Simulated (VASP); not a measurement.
# Zr (P6_3/mmc) in VASP: single point with LDA

Aim: the single point of Zr with LDA.

Everything below comes from runs of VASP 6.6.1. Logs are shortened: lines on timing, memory, paths and dates and some standing lists are left out, and cuts for length are marked.

### Step 1. The cell of the first run

Symmetry: P6_3/mmc, No. 194, hexagonal system. Conventional cell: a = 3.143 Å, b = 3.143 Å, c = 5.092 Å, α = 90.00°, β = 90.00°, γ = 120.00°. Within 4.1 Å of Zr (site symmetry -6m2) lie 12 Zr at 3.13 to 3.14 Å.

### Step 2. Single point, LDA

The input, INCAR:

```
SYSTEM = Zr
  ALGO = Normal
  EDIFF = 1E-6
  ENCUT = 500
  GGA = CA
  GGA_COMPAT = .False.
  ISIF = 2
  ISMEAR = 0
  LASPH = .True.
  LCHARG = .True.
  LELF = .True.
  LREAL = .False.
  LVHAR = .True.
  LWAVE = .False.
  NBANDS = 19
  NELM = 120
  PREC = Accurate
  SIGMA = 0.1
```

The input, KPOINTS:

```
k-points
0
Gamma
  15 15 8
  0 0 0
```

The input, POSCAR:

```
Zr
1.0
    3.1433764863      0.0000000000      0.0000000000
   -1.5716882432      2.7222438908      0.0000000000
    0.0000000000      0.0000000000      5.0918250854
Zr
2
Direct
    0.3333333333      0.6666666667      0.2500000000
    0.6666666667      0.3333333333      0.7500000000
```

Potentials or basis: VASP PAW LDA potentials, release 64 (Zr_sv).

Launch:

```
cat potpaw_LDA.64/Zr_sv/POTCAR > POTCAR
mpirun -np 1 vasp_std > vasp.out
```

OUTCAR:

```text
SYSTEM = Zr
   EDIFF = 1E-6
   ENCUT = 500
   GGA = CA
   ISIF = 2
   ISMEAR = 0
   LASPH = .True.
   LREAL = .False.
   NELM = 120
   PREC = Accurate

 ion  position               nearest neighbor table
   1  0.333  0.667  0.250-   2 3.13   2 3.13   2 3.13   2 3.13   2 3.13   2 3.13
   2  0.667  0.333  0.750-   1 3.13   1 3.13   1 3.13   1 3.13   1 3.13   1 3.13

  LATTYP: Found a hexagonal cell.
 ALAT       =     3.1433764863
 C/A-ratio  =     1.6198584890

  Lattice vectors:

 A1 = (   3.1433764863,   0.0000000000,   0.0000000000)
 A2 = (  -1.5716882432,   2.7222438908,   0.0000000000)
 A3 = (   0.0000000000,   0.0000000000,   5.0918250854)

Analysis of symmetry for initial positions (statically):
=====================================================================
 Subroutine PRICEL returns:
 Original cell was already a primitive cell.

 Routine SETGRP: Setting up the symmetry group for a
 hexagonal supercell.

 Subroutine GETGRP returns: Found 24 space group operations
 (whereof 12 operations were pure point group operations)
 out of a pool of 24 trial point group operations.

The static configuration has the point symmetry D_3d.
 The point group associated with its full space group is D_6h.

Analysis of symmetry for dynamics (positions and initial velocities):
=====================================================================
 Subroutine PRICEL returns:
 Original cell was already a primitive cell.

 Routine SETGRP: Setting up the symmetry group for a
 hexagonal supercell.

 Subroutine GETGRP returns: Found 24 space group operations
 (whereof 12 operations were pure point group operations)
 out of a pool of 24 trial point group operations.

The dynamic configuration has the point symmetry D_3d.
 The point group associated with its full space group is D_6h.

 Subroutine INISYM returns: Found 24 space group operations
 (whereof 12 operations are pure point group operations),
 and found     1 'primitive' translations

----------------------------------------------------------------------------------------

                                     Primitive cell

  volume of cell :      43.5709

  direct lattice vectors                    reciprocal lattice vectors
     3.143376486  0.000000000  0.000000000     0.318129249  0.183672007  0.000000000
    -1.571688243  2.722243891  0.000000000     0.000000000  0.367344015  0.000000000
     0.000000000  0.000000000  5.091825085     0.000000000  0.000000000  0.196393235

  length of vectors
     3.143376486  3.143376486  5.091825085     0.367344015  0.367344015  0.196393235

  position of ions in fractional coordinates (direct lattice)
     0.333333333  0.666666667  0.250000000
     0.666666667  0.333333333  0.750000000

  ion indices of the primitive-cell ions
   primitive index   ion index
                 1           1
                 2           2

----------------------------------------------------------------------------------------

 KPOINTS: k-points

Automatic generation of k-mesh.
 Grid dimensions read from file:
 generate k-points for:   15   15    8

 Generating k-lattice:

  Cartesian coordinates                     Fractional coordinates (reciprocal lattice)
     0.021208617  0.012244800  0.000000000     0.066666667 -0.000000000  0.000000000
     0.000000000  0.024489601  0.000000000     0.000000000  0.066666667  0.000000000
     0.000000000  0.000000000  0.024549154     0.000000000  0.000000000  0.125000000

  Length of vectors
     0.024489601  0.024489601  0.024549154

  Shift w.r.t. Gamma in fractional coordinates (k-lattice)
     0.000000000  0.000000000  0.000000000

 Subroutine IBZKPT returns following result:
 ===========================================

 Found    135 irreducible k-points:

 Following reciprocal coordinates:
            Coordinates               Weight
  0.000000  0.000000  0.000000      1.000000
  0.066667  0.000000  0.000000      6.000000
  0.133333  0.000000  0.000000      6.000000
  0.200000 -0.000000  0.000000      6.000000
  0.266667  0.000000  0.000000      6.000000
  0.333333  0.000000  0.000000      6.000000
[... 16 lines left out ...]
  0.333333  0.200000  0.000000     12.000000
  0.400000  0.200000  0.000000      6.000000
 [... further k-points ...]
   k-points           NKPTS =    135   k-points in BZ     NKDIM =    135   number of bands    NBANDS=     19
   number of dos      NEDOS =    301   number of ions     NIONS =      2
   total plane-waves  NPLWV =  23040
   dimension x,y,z NGX =    24 NGY =   24 NGZ =   40
   dimension x,y,z NGXF=    48 NGYF=   48 NGZF=   80
   ions per type =               2
   NGX,Y,Z   is equivalent  to a cutoff of  12.69, 12.69, 13.06 a.u.
   NGXF,Y,Z  is equivalent  to a cutoff of  25.39, 25.39, 26.12 a.u.
 SYSTEM =  Zr
   PREC   = accura    normal or accurate (medium, high low for compatibility)
   ISTART =      0    job   : 0-new  1-cont  2-samecut
   ICHARG =      2    charge: 1-file 2-atom 10-const
   ISPIN  =      1    spin polarized calculation?
   LNONCOLLINEAR =      F non collinear calculations
   LSORBIT =      F    spin-orbit coupling
   LASPH  =      T    aspherical Exc in radial PAW
   ENCUT  =  500.0 eV  36.75 Ry    6.06 a.u.   5.73  5.73  9.28*2*pi/ulx,y,z
   NELM   =    120;   NELMIN=  2; NELMDL= -5     # of ELM steps
   EDIFF  = 0.1E-05   stopping-criterion for ELM
   LREAL  =      F    real-space projection
   EDIFFG = 0.1E-04   stopping-criterion for IOM
   NSW    =      0    number of steps for IOM
   IBRION =     -1    ionic relax: 0-MD 1-quasi-New 2-CG
   NFREE  =      0    steps in history (QN), initial steepest desc. (CG)
   ISIF   =      2    stress and relaxation
   ISYM   =      2    0-nonsym 1-usesym 2-fastsym
   POTIM  = 0.5000    time-step for ionic-motion
   TEBEG  =    0.0;   TEEND  =   0.0 temperature during run
   PSTRESS=    0.0 pullay stress
   NELECT =      24.0000    total number of electrons
   NUPDOWN=      -1.0000    fix difference up-down
   EMIN   =  10.00;   EMAX   =-10.00  energy-range for DOS
   EFERMI =   0.00;   METHOD = LEGACY
   ISMEAR =     0;   SIGMA  =   0.10  broadening in eV -4-tet -1-fermi 0-gaus
   EFERMI_NEDOS =   21; number of points for ismear=-14 and -15
   IALGO  =     38    algorithm
   IMIX   =      4    mixing-type and parameters
     AMIX     =   0.40;   BMIX     =  1.00
     AMIX_MAG =   1.60;   BMIX_MAG =  1.00
  volume/ion in A,a.u.               =      21.79       147.02
  Fermi-wavevector in a.u.,A,eV,Ry     =   1.341981  2.535976 24.502899  1.800912
  Thomas-Fermi vector in A             =   2.470171
   LORBIT       =      0    0 simple, 1 ext, 2 COOP (PROOUT), +10 PAW based schemes
   GGA     = CA    functional components
   LHFCALC =     F    Hartree Fock is set to
   AEXX    =    0.0000 exact exchange contribution
   IVDW    =     0    specifies the selected vdW correction
   LEPSILON=     F    determine dielectric tensor
   LRPA    =     F    only Hartree local field effects (RPA)
 non-spin polarized calculation
 Gauss-broadening in eV      SIGMA  =   0.10
  energy-cutoff  :      500.00
  volume of cell :       43.57
 maximum number of plane-waves:      1128
 NGX is ok and might be reduce to    24

 number of electron      23.9999999 magnetization

 Free energy of the ion-electron system (eV)
  ---------------------------------------------------
  ext. energy  EPLUGINS =         0.00000000
  ---------------------------------------------------
  free energy    TOTEN  =       -18.58957726 eV

  energy without entropy =      -18.57892373  energy(sigma->0) =      -18.58425050

 E-fermi :   9.5651     XC(G=0): -11.5998

 val. band max:        9.5624348817   @ k =   0.0667   0.0667   0.3750
 cond. band min:       9.5712010683   @ k =   0.4667   0.0000   0.0000
 fundamental gap:      0.0087661866
 Fermi energy:         9.5650875882

 k-point     1 :       0.0000    0.0000    0.0000
  band No.  band energies     occupation
      1     -38.8851      2.00000
      2     -38.6895      2.00000
      3     -17.6675      2.00000
      4     -16.5832      2.00000
      5     -16.5832      2.00000
      6     -16.4447      2.00000
[... 11 lines left out ...]
     18      11.8977      0.00000
     19      14.3064      0.00000

 k-point     2 :       0.0667    0.0000    0.0000
  band No.  band energies     occupation
      1     -38.8781      2.00000
      2     -38.6862      2.00000
      3     -17.6505      2.00000
      4     -16.6238      2.00000
      5     -16.5960      2.00000
      6     -16.4643      2.00000
[... 11 lines left out ...]
     18      11.7743      0.00000
     19      14.3968      0.00000

 k-point     3 :       0.1333    0.0000    0.0000
  band No.  band energies     occupation
      1     -38.8579      2.00000
      2     -38.6770      2.00000
      3     -17.6010      2.00000
      4     -16.7383      2.00000
      5     -16.6315      2.00000
      6     -16.5805      2.00000
[... 11 lines left out ...]
     18      11.6139      0.00000
     19      14.6022      0.00000

 k-point     4 :       0.2000   -0.0000    0.0000
  band No.  band energies     occupation
      1     -38.8274      2.00000
      2     -38.6641      2.00000
      3     -17.5233      2.00000
      4     -16.9063      2.00000
      5     -16.7457      2.00000
      6     -16.6816      2.00000
[... 11 lines left out ...]
     18      12.1845      0.00000
     19      14.8188      0.00000

 k-point     5 :       0.2667    0.0000    0.0000
  band No.  band energies     occupation
      1     -38.7907      2.00000
      2     -38.6506      2.00000
      3     -17.4246      2.00000
      4     -17.0975      2.00000
      5     -16.9273      2.00000
      6     -16.7370      2.00000
[... 11 lines left out ...]
     18      12.9276      0.00000
     19      14.9903      0.00000

 k-point     6 :       0.3333    0.0000    0.0000
  band No.  band energies     occupation
      1     -38.7531      2.00000
      2     -38.6400      2.00000
      3     -17.3154      2.00000
      4     -17.2783      2.00000
      5     -17.0944      2.00000
      6     -16.7882      2.00000
[... 11 lines left out ...]
     18      13.7717      0.00000
     19      15.1036      0.00000

 k-point     7 :       0.4000    0.0000    0.0000
  band No.  band energies     occupation
      1     -38.7207      2.00000
      2     -38.6345      2.00000
      3     -17.4177      2.00000
      4     -17.2210      2.00000
      5     -17.2112      2.00000
      6     -16.8272      2.00000
[... 11 lines left out ...]
     18      14.6050      0.00000
     19      15.1674      0.00000

 k-point     8 :       0.4667    0.0000    0.0000
  band No.  band energies     occupation
      1     -38.7006      2.00000
      2     -38.6338      2.00000
      3     -17.4934      2.00000
      4     -17.2891      2.00000
      5     -17.1394      2.00000
      6     -16.8483      2.00000
[... 256 lines left out ...]
 k-point    20 :       0.4000    0.1333    0.0000
  band No.  band energies     occupation
      1     -38.6903      2.00000
      2     -38.6342      2.00000
      3     -17.4489      2.00000
      4     -17.2503      2.00000
      5     -17.1018      2.00000
      6     -16.9332      2.00000
[... 11 lines left out ...]
     18      14.8677      0.00000
     19      16.3408      0.00000

 k-point    21 :       0.2000    0.2000    0.0000
  band No.  band energies     occupation
      1     -38.7437      2.00000
      2     -38.6377      2.00000
      3     -17.2873      2.00000
      4     -17.1844      2.00000
      5     -17.1570      2.00000
      6     -16.8151      2.00000
[... 11 lines left out ...]
     18      14.6145      0.00000
     19      14.7368      0.00000

 k-point    22 :       0.2667    0.2000    0.0000
  band No.  band energies     occupation
      1     -38.7122      2.00000
      2     -38.6335      2.00000
      3     -17.3002      2.00000
      4     -17.2019      2.00000
      5     -17.1841      2.00000
      6     -16.9052      2.00000
[... 11 lines left out ...]
     18      14.6867      0.00000
     19      15.6004      0.00000

 k-point    23 :       0.3333    0.2000    0.0000
  band No.  band energies     occupation
      1     -38.6871      2.00000
      2     -38.6343      2.00000
      3     -17.3786      2.00000
      4     -17.2116      2.00000
      5     -17.0905      2.00000
      6     -16.9887      2.00000
[... 11 lines left out ...]
     18      14.6563      0.00000
     19      16.3736      0.00000

 k-point    24 :       0.4000    0.2000    0.0000
  band No.  band energies     occupation
      1     -38.6762      2.00000
      2     -38.6365      2.00000
      3     -17.4059      2.00000
      4     -17.2078      2.00000
      5     -17.0450      2.00000
      6     -17.0261      2.00000
[... 11 lines left out ...]
     18      14.6383      0.00000
     19      16.5874      0.00000

 [... further k-points ...]

------------------------ aborting loop because EDIFF is reached ----------------------------------------

  FORCE on cell =-STRESS in cart. coord.  units (eV):
  Direction    XX          YY          ZZ          XY          YZ          ZX
  --------------------------------------------------------------------------------------
  -------------------------------------------------------------------------------------
  Total        0.0105812      0.0105812      0.0327441     -0.0000000     -0.0000000      0.0000000
  in kB        0.3890885      0.3890885      1.2040545     -0.0000000     -0.0000000      0.0000000
  external PRESSURE =       0.6607439 kB  Pullay stress =       0.0000000 kB

 VOLUME and BASIS-vectors are now :
 -----------------------------------------------------------------------------
  energy-cutoff  :      500.00
  volume of cell :       43.57
      direct lattice vectors                 reciprocal lattice vectors
     3.143376486  0.000000000  0.000000000     0.318129249  0.183672007  0.000000000
    -1.571688243  2.722243891  0.000000000     0.000000000  0.367344015  0.000000000
     0.000000000  0.000000000  5.091825085     0.000000000  0.000000000  0.196393235

 POSITION                                       TOTAL-FORCE (eV/Angst)
 -----------------------------------------------------------------------------------
     -0.00000      1.81483      1.27296         0.000000     -0.000000      0.000000
      1.57169      0.90741      3.81887        -0.000000      0.000000      0.000000
 -----------------------------------------------------------------------------------
    total drift:                               -0.000000      0.000000     -0.000000

  FREE ENERGIE OF THE ION-ELECTRON SYSTEM (eV)
  ---------------------------------------------------
  free  energy   TOTEN  =       -18.5895772639 eV

  energy  without entropy=      -18.5789237284  energy(sigma->0) =      -18.58425050
```

Run time: 60 s. Hardware: 1 thread of Intel Xeon 8481C, shared host; peak memory 0.2 GiB.

Results:

```
Free energy            : -18.5896 eV
Pressure               : 0.1 GPa
Band gap on the k mesh : zero (bands 12 and 13 overlap by 1.35 eV)
```

Stress tensor (GPa, compression positive):
```
0.04 0.00 0.00
0.00 0.04 0.00
0.00 0.00 0.12
```

Levels at points of the mesh, in eV from the Fermi level:
```
           k point  band 10  band 11  band 12  band 13  band 14  band 15
(0.00, 0.00, 0.00)    -3.23     0.84     0.86     0.86     1.38     1.57
(0.00, 0.00, 0.50)    -4.00    -0.05    -0.05     0.78     0.78     0.78
```
